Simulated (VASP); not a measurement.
A run of VASP 6.6.1:

INCAR

```
SYSTEM = TiSb3
  PREC = Accurate
  ENCUT = 500
  EDIFF = 1E-6
  ISMEAR = 0
  SIGMA = 0.1
  LREAL = .FALSE.
  LASPH = .TRUE.
  NELM = 120
  ALGO = Normal
  ISIF = 2
  LWAVE = .FALSE.
  LCHARG = .TRUE.
  GGA = RE
  LELF = .TRUE.
  LVHAR = .TRUE.
  NBANDS = 22
  GGA_COMPAT = .FALSE.
```

File KPOINTS:

```
regular mesh
0
G
  12 12 12
  0 0 0
```

The input POSCAR:

```
TiSb3
1.0
    0.0000000000      3.6386563552      3.6386563552
    3.6386563552      0.0000000000      3.6386563552
    3.6386563552      3.6386563552      0.0000000000
Ti Sb
1 3
Direct
    0.0000000000      0.0000000000      0.0000000000
    0.5000000000      0.5000000000      0.5000000000
    0.2500000000      0.2500000000      0.2500000000
    0.7500000000      0.7500000000      0.7500000000
```

Potentials or basis: VASP PAW PBE potentials, release 64 (Ti_sv, Sb).

Launch:

```bash
$ cat potpaw_PBE.64/Ti_sv/POTCAR potpaw_PBE.64/Sb/POTCAR > POTCAR
$ mpirun -np 1 vasp_std > vasp.out
```

Hardware: 1 thread of Intel Xeon 8481C, on a shared host.

Task: How long does it take, and how much memory?

Result: Run time: 98 s on 1 thread of Intel Xeon 8481C, on a shared host, peak memory 0.32 GiB. Counts: scf iterations 15, k points 72.
